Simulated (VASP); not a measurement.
Write the native input for VASP 6.6.1 that does the following.

| Item | Value |
| --- | --- |
| Task | single point |
| Functional | PBE |
| Potentials or basis | VASP PAW PBE potentials, release 64 (Sc_sv) |
| Cutoff | 500 eV |
| k mesh | 8 × 8 × 8 |
| Occupations | fermi-dirac, width 0.1 eV |
| Spin | collinear spin, zero start |
| Starting moments | [0.0] μB |
| Dipole correction | no |
| Further INCAR settings | ALGO = Normal; EDIFF = 1e-06; NBANDS = 16 |

The structure of Sc lies in POSCAR:

```
Sc
1.0
    0.0000000000      2.4254240000      2.4254240000
    2.4254240000      0.0000000000      2.4254240000
    2.4254240000      2.4254240000      0.0000000000
Sc
1
Direct
    0.0000000000      0.0000000000      0.0000000000
```

This isn't the form of Sc at room conditions, which is hcp.

These files were run (other wordings do the same):

INCAR

```
PREC = Accurate
ENCUT = 500
EDIFF = 1E-6
ISMEAR = -1
SIGMA = 0.1
LREAL = False
LASPH = True
NELM = 200
ALGO = Normal
ISIF = 2
LWAVE = False
LCHARG = False
ISPIN = 2
MAGMOM = 0
LORBIT = 11
LMAXMIX = 4
GGA = PE
NBANDS = 16
GGA_COMPAT = False
```

KPOINTS

```
regular mesh
0
Gamma
  8 8 8
```

Potentials or basis: VASP PAW PBE potentials, release 64 (Sc_sv).

Command:

```console
$ cat potpaw_PBE.64/Sc_sv/POTCAR > POTCAR
$ mpirun -np 1 vasp_std > vasp.out
```

It gave:

* Pressure: -5.7 GPa
* Net moment: 0.00 μB per cell
* Valence electrons inside the program's atomic spheres: Sc 9.26

Caveat: the cell stands under tension; no moment was typed at the start, so none could form.

It took 45 s on 1 thread of Intel Xeon 8259CL, on a shared host, peak memory 0.18 GiB.
